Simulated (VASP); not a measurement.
Runs of VASP 6.6.1 on CsH. The structure is that of space group P6_3/mmc (No. 194), or close to it. The cells are those of the table. 

```tsv
task	level	potentials or basis	cell	k mesh	cutoff (eV)	gap on the mesh (eV)	pressure (GPa)	relaxed volume (Å³/atom)
relaxation of cell and atoms	PBEsol	VASP PAW PBE potentials, release 64 (Cs_sv, H)	relaxed from a = 4.418, b = 4.418, c = 7.894 Å, angles 90.0, 90.0, 120.0°, 4 atoms	6 × 6 × 4	600	1.99	0.0	30.76
single point	PBE	VASP PAW PBE potentials, release 64 (Cs_sv, H)	a = 4.418, b = 4.418, c = 7.894 Å, angles 90.0, 90.0, 120.0°, 4 atoms	6 × 6 × 4	520	2.32	0.0	-
relaxation of cell and atoms	PBE	VASP PAW PBE potentials, release 64 (Cs_sv, H)	relaxed from a = 3.957, b = 3.957, c = 6.451 Å, angles 90.0, 90.0, 120.0°, 4 atoms	6 × 6 × 4	600	2.31	0.0	(b)
single point	LDA	VASP PAW LDA potentials, release 64 (Cs_sv, H)	a = 4.168, b = 4.168, c = 7.515 Å, angles 90.0, 90.0, 120.0°, 4 atoms	6 × 6 × 4	520	1.63	(a)	-
single point	PBE	VASP PAW PBE potentials, release 64 (Cs_sv, H)	a = 4.368, b = 4.368, c = 7.849 Å, angles 90.0, 90.0, 120.0°, 4 atoms	12 × 12 × 4	520	2.28	0.3	-
relaxation of cell and atoms	r2SCAN	VASP PAW PBE potentials, release 64 (Cs_sv, H)	relaxed from a = 4.418, b = 4.418, c = 7.894 Å, angles 90.0, 90.0, 120.0°, 4 atoms	6 × 6 × 4	600	2.60	0.0	32.64
single point	PBEsol	VASP PAW PBE potentials, release 64 (Cs_sv, H)	a = 4.286, b = 4.286, c = 7.688 Å, angles 90.0, 90.0, 120.0°, 4 atoms	6 × 6 × 4	520	1.98	0.0	-
relaxation of cell and atoms	LDA	VASP PAW LDA potentials, release 64 (Cs_sv, H)	relaxed from a = 4.418, b = 4.418, c = 7.894 Å, angles 90.0, 90.0, 120.0°, 4 atoms	6 × 6 × 4	600	1.65	0.0	28.50
single point	r2SCAN	VASP PAW PBE potentials, release 64 (Cs_sv, H)	a = 4.368, b = 4.368, c = 7.849 Å, angles 90.0, 90.0, 120.0°, 4 atoms	6 × 6 × 4	520	2.59	0.0	-
```

Alike in all rows: no spin polarisation; smearing fermi-dirac 0.02 eV.

Task: Fill in the values left out.

Result: (a) 0.1; (b) 33.33.

Caveats: spin-orbit coupling is left out, which moves the levels of the heavy elements; the PAW data sets were made with another functional, which shifts forces and pressure a little (at least some runs); the volume moved by over 15 % at a fixed basis, so the end points are rough (at least some runs).

A k mesh can miss the band edges, and the runs leave out spin-orbit coupling on Cs.

Cost: 9 timed runs behind this (inputs of 4 atoms) took 31 s to 7.8 min of wall time each (median 1.8 min), on one MPI rank of AMD EPYC 9R45 (Zen 5). For example: PBEsol single point, 31 s; LDA single point, 32 s; LDA cell relaxation, 1.8 min; r2SCAN single point, 1.9 min; PBE cell relaxation, 2.2 min; r2SCAN cell relaxation, 7.8 min. Launch command: `mpirun -np 1 vasp_std > vasp.out`. This isn't a like-for-like benchmark. The hosts were shared with other jobs, which can slow a run.
